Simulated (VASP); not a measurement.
# FrBr (Fm-3m) in VASP: further runs, part 2 of 2

VASP 6.6.1.

### Step 3. Single point, PBEsol (61.72 Å³/atom)

This run uses another cell than the first one, of 61.72 Å³/atom.

INCAR reads:

```
SYSTEM = FrBr
ALGO = Normal
EDIFF = 1E-6
ENCUT = 500
GGA = PS
GGA_COMPAT = .False.
ISIF = 2
ISMEAR = 0
LASPH = .True.
LCHARG = .False.
LREAL = .False.
LWAVE = .False.
NBANDS = 15
NELM = 120
PREC = Accurate
SIGMA = 0.05
```

KPOINTS reads:

```
k-points
0
Gamma
  4 4 4
  0 0 0
```

POSCAR reads:

```
FrBr
1.0
    0.0000000000      3.9519555245      3.9519555245
    3.9519555245      0.0000000000      3.9519555245
    3.9519555245      3.9519555245      0.0000000000
Fr Br
1 1
Direct
    0.5000000000      0.5000000000      0.5000000000
    0.0000000000      0.0000000000      0.0000000000
```

Potentials or basis: VASP PAW PBE potentials, release 64 (Fr_sv, Br).

Launch:

```console
cat potpaw_PBE.64/Fr_sv/POTCAR potpaw_PBE.64/Br/POTCAR > POTCAR
mpirun -np 1 vasp_std > vasp.out
```

OUTCAR:

```text
SYSTEM = FrBr
   EDIFF = 1E-6
   ENCUT = 500
   GGA = PS
   ISIF = 2
   ISMEAR = 0
   LASPH = .True.
   LREAL = .False.
   NELM = 120
   PREC = Accurate

 ion  position               nearest neighbor table
   1  0.500  0.500  0.500-
   2  0.000  0.000  0.000-

  LATTYP: Found a face centered cubic cell.
 ALAT       =     7.9039110490

  Lattice vectors:

 A1 = (   0.0000000000,   3.9519555245,   3.9519555245)
 A2 = (   3.9519555245,   0.0000000000,   3.9519555245)
 A3 = (   3.9519555245,   3.9519555245,   0.0000000000)

Analysis of symmetry for initial positions (statically):
=====================================================================
 Subroutine PRICEL returns:
 Original cell was already a primitive cell.

 Routine SETGRP: Setting up the symmetry group for a
 face centered cubic supercell.

 Subroutine GETGRP returns: Found 48 space group operations
 (whereof 48 operations were pure point group operations)
 out of a pool of 48 trial point group operations.

The static configuration has the point symmetry O_h .

Analysis of symmetry for dynamics (positions and initial velocities):
=====================================================================
 Subroutine PRICEL returns:
 Original cell was already a primitive cell.

 Routine SETGRP: Setting up the symmetry group for a
 face centered cubic supercell.

 Subroutine GETGRP returns: Found 48 space group operations
 (whereof 48 operations were pure point group operations)
 out of a pool of 48 trial point group operations.

The dynamic configuration has the point symmetry O_h .

 Subroutine INISYM returns: Found 48 space group operations
 (whereof 48 operations are pure point group operations),
 and found     1 'primitive' translations

----------------------------------------------------------------------------------------

                                     Primitive cell

[... 101 lines left out ...]
   IVDW    =     0    specifies the selected vdW correction
   LEPSILON=     F    determine dielectric tensor
   LRPA    =     F    only Hartree local field effects (RPA)
 non-spin polarized calculation
 Gauss-broadening in eV      SIGMA  =   0.05
  energy-cutoff  :      500.00
  volume of cell :      123.44
 maximum number of plane-waves:      3156
 NGX is ok and might be reduce to    42
   NGX = 21   NGY = 21   NGZ = 21

 number of electron      16.0000002 magnetization

 Free energy of the ion-electron system (eV)
  ---------------------------------------------------
  ext. energy  EPLUGINS =         0.00000000
  ---------------------------------------------------
  free energy    TOTEN  =        -5.96417503 eV

  energy without entropy =       -5.96417503  energy(sigma->0) =       -5.96417503

 E-fermi :  -1.8388     XC(G=0):  -6.4558

 val. band max:       -2.0711471157   @ k =   0.0000   0.0000   0.0000
 cond. band min:       1.4421000586   @ k =   0.0000   0.0000   0.0000
 fundamental gap:      3.5132471744
 Fermi energy:        -1.8387878083

 k-point     1 :       0.0000    0.0000    0.0000
  band No.  band energies     occupation
      1     -23.8688      2.00000
      2     -13.9979      2.00000
      3      -7.5575      2.00000
      4      -7.5575      2.00000
      5      -7.5575      2.00000
      6      -2.0711      2.00000
      7      -2.0711      2.00000
      8      -2.0711      2.00000
      9       1.4421      0.00000
     10       4.3056      0.00000
     11       4.3056      0.00000
     12       4.3056      0.00000
     13       5.0404      0.00000
     14       5.0404      0.00000
[... 113 lines left out ...]
      2     -13.9924      2.00000
      3      -7.6988      2.00000
      4      -7.6988      2.00000
      5      -7.5809      2.00000
      6      -2.3507      2.00000
      7      -2.1303      2.00000
      8      -2.1303      2.00000
      9       4.0873      0.00000
     10       4.0873      0.00000
     11       4.7488      0.00000
     12       4.7518      0.00000
     13       6.7339      0.00000
     14       7.0821      0.00000
     15       7.6629      0.00000

------------------------ aborting loop because EDIFF is reached ----------------------------------------

  FORCE on cell =-STRESS in cart. coord.  units (eV):
  Direction    XX          YY          ZZ          XY          YZ          ZX
  --------------------------------------------------------------------------------------
  -------------------------------------------------------------------------------------
  Total       -1.1622604     -1.1622604     -1.1622604      0.0000000      0.0000000     -0.0000000
  in kB      -15.0850889    -15.0850889    -15.0850889      0.0000000      0.0000000     -0.0000000
  external PRESSURE =     -15.0850889 kB  Pullay stress =       0.0000000 kB

 VOLUME and BASIS-vectors are now :
 -----------------------------------------------------------------------------
  energy-cutoff  :      500.00
  volume of cell :      123.44
      direct lattice vectors                 reciprocal lattice vectors
     0.000000000  3.951955525  3.951955525    -0.126519642  0.126519642  0.126519642
     3.951955525  0.000000000  3.951955525     0.126519642 -0.126519642  0.126519642
     3.951955525  3.951955525  0.000000000     0.126519642  0.126519642 -0.126519642

 POSITION                                       TOTAL-FORCE (eV/Angst)
 -----------------------------------------------------------------------------------
      3.95196      3.95196      3.95196        -0.000000      0.000000      0.000000
      0.00000      0.00000      0.00000         0.000000     -0.000000     -0.000000
 -----------------------------------------------------------------------------------
    total drift:                               -0.000000     -0.000000     -0.000000

  FREE ENERGIE OF THE ION-ELECTRON SYSTEM (eV)
  ---------------------------------------------------
  free  energy   TOTEN  =        -5.9641750304 eV

  energy  without entropy=       -5.9641750304  energy(sigma->0) =       -5.96417503
```

OSZICAR:

```text
N       E                     dE             d eps       ncg     rms          rms(c)
DAV:   1     0.900403819436E+02    0.90040E+02   -0.56077E+03   240   0.820E+02
DAV:   2     0.327556889094E+01   -0.86765E+02   -0.77727E+02   359   0.155E+02
DAV:   3    -0.612891340267E+01   -0.94045E+01   -0.93538E+01   317   0.509E+01
DAV:   4    -0.634404799714E+01   -0.21513E+00   -0.21509E+00   400   0.741E+00
DAV:   5    -0.635057111388E+01   -0.65231E-02   -0.65226E-02   347   0.103E+00    0.206E+00
DAV:   6    -0.599139359428E+01    0.35918E+00   -0.41721E-01   296   0.270E+00    0.108E+00
DAV:   7    -0.594409511516E+01    0.47298E-01   -0.18919E-01   303   0.178E+00    0.763E-01
DAV:   8    -0.595687271824E+01   -0.12778E-01   -0.14792E-02   292   0.650E-01    0.304E-01
DAV:   9    -0.596320108416E+01   -0.63284E-02   -0.70884E-03   275   0.443E-01    0.125E-01
DAV:  10    -0.596361262975E+01   -0.41155E-03   -0.37454E-04   372   0.917E-02    0.736E-02
DAV:  11    -0.596412217743E+01   -0.50955E-03   -0.42222E-04   268   0.107E-01    0.200E-02
DAV:  12    -0.596416845426E+01   -0.46277E-04   -0.43234E-05   284   0.337E-02    0.670E-03
DAV:  13    -0.596417429057E+01   -0.58363E-05   -0.61578E-06   260   0.131E-02    0.645E-03
DAV:  14    -0.596417503036E+01   -0.73979E-06   -0.10740E-06   266   0.585E-03
   1 F= -.59641750E+01 E0= -.59641750E+01  d E =-.643115E-12
```

Run time: 10 s. Hardware: 1 thread of Intel Xeon 6975P-C (Granite Rapids), shared host; peak memory 0.26 GiB.

Results:

| Property | Result |
| --- | --- |
| Free energy | -5.9642 eV |
| Pressure | -1.5 GPa |
| Band gap on the k mesh | 3.51 eV |

Levels at points of the mesh, in eV from the valence-band top:
| k point | band 6 | band 7 | band 8 | band 9 | band 10 | band 11 |
| --- | --- | --- | --- | --- | --- | --- |
| (0.00, 0.00, 0.00) | 0.00 | 0.00 | 0.00 | 3.51 | 6.38 | 6.38 |
| (0.50, 0.00, 0.00) | -0.51 | -0.21 | -0.21 | 5.98 | 6.40 | 7.77 |
| (0.50, 0.50, 0.00) | -0.07 | -0.02 | -0.02 | 5.14 | 5.71 | 7.66 |

Caveat: the PAW data sets were made with another functional, which shifts forces and pressure a little; spin-orbit coupling is left out, which moves the levels of the heavy elements.

### Step 4. Single point, PBEsol (64.97 Å³/atom)

This run uses another cell than the first one, of 64.97 Å³/atom.

INCAR reads:

```
SYSTEM = FrBr
PREC = Accurate
ENCUT = 500
EDIFF = 1E-6
ISMEAR = 0
SIGMA = 0.05
LREAL = .FALSE.
LASPH = .TRUE.
NELM = 120
ALGO = Normal
ISIF = 2
LWAVE = .FALSE.
LCHARG = .FALSE.
GGA = PS
NBANDS = 15
GGA_COMPAT = .FALSE.
```

KPOINTS reads:

```
regular mesh
0
G
  4 4 4
  0 0 0
```

POSCAR reads:

```
FrBr
1.0
    0.0000000000      4.0201060814      4.0201060814
    4.0201060814      0.0000000000      4.0201060814
    4.0201060814      4.0201060814      0.0000000000
Fr Br
1 1
Direct
    0.5000000000      0.5000000000      0.5000000000
    0.0000000000      0.0000000000      0.0000000000
```

Launch:

```console
cat potpaw_PBE.64/Fr_sv/POTCAR potpaw_PBE.64/Br/POTCAR > POTCAR
mpirun -np 1 vasp_std > vasp.out
```

Run time: 11 s. Hardware: 1 thread of Intel Xeon 6975P-C (Granite Rapids), shared host; peak memory 0.25 GiB.

Results (log left out):

* Free energy: -5.9009 eV
* Pressure: -1.6 GPa
* Band gap on the k mesh: 3.44 eV

Levels at points of the mesh, in eV from the valence-band top:
| k point | band 4 | band 5 | band 6 | band 7 | band 8 | band 9 | band 10 | band 11 | band 12 | band 13 |
| --- | --- | --- | --- | --- | --- | --- | --- | --- | --- | --- |
| (0.00, 0.00, 0.00) | -5.62 | -5.62 | 0.00 | 0.00 | 0.00 | 3.44 | 6.33 | 6.33 | 6.33 | 7.02 |
| (0.50, 0.00, 0.00) | -5.63 | -5.63 | -0.46 | -0.19 | -0.19 | 5.83 | 6.25 | 7.61 | 7.61 | 8.44 |
| (0.50, 0.50, 0.00) | -5.69 | -5.69 | -0.09 | -0.03 | -0.03 | 5.15 | 5.56 | 7.46 | 7.52 | 7.83 |

Caveat: the PAW data sets were made with another functional, which shifts forces and pressure a little; spin-orbit coupling is left out, which moves the levels of the heavy elements.

### Step 5. Single point, PBEsol

This run uses another cell than the first one, of 69.16 Å³/atom.

INCAR reads:

```
SYSTEM = FrBr
  PREC = Accurate
  ENCUT = 500
  EDIFF = 1E-6
  ISMEAR = 0
  SIGMA = 0.05
  LREAL = .FALSE.
  LASPH = .TRUE.
  NELM = 120
  ALGO = Normal
  ISIF = 2
  LWAVE = .FALSE.
  LCHARG = .TRUE.
  GGA = PS
  LELF = .TRUE.
  LVHAR = .TRUE.
  NBANDS = 15
  GGA_COMPAT = .FALSE.
```

KPOINTS reads:

```
Automatic mesh
0
G
  4 4 4
  0 0 0
```

POSCAR reads:

```
FrBr
1.0
    0.0000000000      4.1047809748      4.1047809748
    4.1047809748      0.0000000000      4.1047809748
    4.1047809748      4.1047809748      0.0000000000
Fr Br
1 1
Direct
    0.5000000000      0.5000000000      0.5000000000
    0.0000000000      0.0000000000      0.0000000000
```

Launch:

```console
cat potpaw_PBE.64/Fr_sv/POTCAR potpaw_PBE.64/Br/POTCAR > POTCAR
mpirun -np 1 vasp_std > vasp.out
```

Wall time 11 s (1 thread of Intel Xeon 6975P-C (Granite Rapids), shared host); peak memory 0.26 GiB.

The run converged. Its results:

* Free energy: -5.8147 eV
* Pressure: -1.7 GPa
* Band gap on the k mesh: 3.35 eV

Levels at points of the mesh, in eV from the valence-band top:
| k point | band 6 | band 7 | band 8 | band 9 | band 10 | band 11 |
| --- | --- | --- | --- | --- | --- | --- |
| (0.00, 0.00, 0.00) | 0.00 | 0.00 | 0.00 | 3.35 | 6.25 | 6.25 |
| (0.50, 0.00, 0.00) | -0.41 | -0.16 | -0.16 | 5.64 | 6.07 | 7.41 |
| (0.50, 0.50, 0.00) | -0.10 | -0.03 | -0.03 | 5.15 | 5.39 | 7.22 |

Caveat: the PAW data sets were made with another functional, which shifts forces and pressure a little; spin-orbit coupling is left out, which moves the levels of the heavy elements.

### Step 6. Single point, PBEsol (68.39 Å³/atom)

This run uses another cell than the first one, of 68.39 Å³/atom.

INCAR reads:

```
SYSTEM = FrBr
ALGO = Normal
EDIFF = 1E-6
ENCUT = 500
GGA = PS
GGA_COMPAT = .FALSE.
ISIF = 2
ISMEAR = 0
LASPH = .TRUE.
LCHARG = .TRUE.
LELF = .TRUE.
LREAL = .FALSE.
LVHAR = .TRUE.
LWAVE = .FALSE.
NBANDS = 15
NELM = 120
PREC = Accurate
SIGMA = 0.05
```

KPOINTS reads:

```
k-points
0
G
  4 4 4
  0 0 0
```

POSCAR reads:

```
FrBr
1.0
    0.0000000000      4.0894318789      4.0894318789
    4.0894318789      0.0000000000      4.0894318789
    4.0894318789      4.0894318789      0.0000000000
Fr Br
1 1
Direct
    0.5000000000      0.5000000000      0.5000000000
    0.0000000000      0.0000000000      0.0000000000
```

Potentials or basis: VASP PAW PBE potentials, release 64 (Fr_sv, Br).

Launch:

```console
cat potpaw_PBE.64/Fr_sv/POTCAR potpaw_PBE.64/Br/POTCAR > POTCAR
mpirun -np 1 vasp_std > vasp.out
```

It took 11 s on 1 thread of Intel Xeon 6975P-C (Granite Rapids), shared host; peak memory 0.26 GiB.

It converged, with:

- Free energy: -5.8308 eV
- Pressure: -1.7 GPa
- Band gap on the k mesh: 3.36 eV

Levels at points of the mesh, in eV from the valence-band top:
| k point | band 6 | band 7 | band 8 | band 9 | band 10 | band 11 |
| --- | --- | --- | --- | --- | --- | --- |
| (0.00, 0.00, 0.00) | 0.00 | 0.00 | 0.00 | 3.36 | 6.27 | 6.27 |
| (0.50, 0.00, 0.00) | -0.42 | -0.16 | -0.16 | 5.67 | 6.10 | 7.45 |
| (0.50, 0.50, 0.00) | -0.10 | -0.03 | -0.03 | 5.15 | 5.42 | 7.27 |

Caveat: the PAW data sets were made with another functional, which shifts forces and pressure a little; spin-orbit coupling is left out, which moves the levels of the heavy elements.

### Step 7. Summary

| cell | gap on the mesh (eV) | pressure (GPa) |
| --- | --- | --- |
| a = 5.494 Å, angles 60.0°, 2 atoms | 3.59 | -1.3 |
| a = 5.589 Å, angles 60.0°, 2 atoms | 3.51 | -1.5 |
| a = 5.685 Å, angles 60.0°, 2 atoms | 3.44 | -1.6 |
| a = 5.805 Å, angles 60.0°, 2 atoms | 3.35 | -1.7 |
| a = 5.783 Å, angles 60.0°, 2 atoms | 3.36 | -1.7 |

Alike in all rows: task single point; level PBEsol; potentials or basis VASP PAW PBE potentials, release 64 (Fr_sv, Br); no spin polarisation; k mesh 4 × 4 × 4; cutoff (eV) 500; smearing gaussian 0.05 eV.

Caveats: the PAW data sets were made with another functional, which shifts forces and pressure a little; spin-orbit coupling is left out, which moves the levels of the heavy elements.

Total energies depend on the potentials used, so only differences within one code and one set of settings carry meaning.
